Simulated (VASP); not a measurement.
Here is a VASP 6.6.1 calculation.

INCAR

```
SYSTEM = BaS
ALGO = Normal ; EDIFF = 1E-6
ENCUT = 520 ; GGA = PE
ISIF = 2 ; ISMEAR = -1
LASPH = .True. ; LCHARG = .True.
LELF = .True. ; LREAL = .False.
LVHAR = .True. ; LWAVE = .False.
NBANDS = 15 ; NELM = 60
PREC = Accurate ; SIGMA = 0.02
```

KPOINTS

```
k-points
0
Gamma
  6 6 6
  0 0 0
```

The input POSCAR:

```
BaS
1.0
    3.7198956453      0.0000000000      0.0000000000
    0.0000000000      3.7198956453      0.0000000000
    0.0000000000      0.0000000000      3.7198956453
Ba S
1 1
Direct
    0.0000000000      0.0000000000      0.0000000000
    0.5000000000      0.5000000000      0.5000000000
```

Potentials or basis: VASP PAW PBE potentials, release 64 (Ba_sv, S).

Launch:

```console
$ cat potpaw_PBE.64/Ba_sv/POTCAR potpaw_PBE.64/S/POTCAR > POTCAR
$ mpirun -np 1 vasp_std > vasp.out
```

Predict the pressure.

6.7 GPa.

Predict the band gap on the k mesh.

1.27 eV (least direct gap 1.32 eV).

Caveat: the cell differs from its parent crystal (strain -3.0%); the cell stands under pressure; the structure was generated, so it needn't be the stable form of BaS; spin-orbit coupling is left out, which moves the levels of the heavy elements. A k mesh can miss the band edges.

Time and hardware: the PBE single point behind this (2 atoms in its input) needed 7.2 s on one MPI rank of Intel Xeon Platinum 8488C (Sapphire Rapids). The host was shared with other jobs.
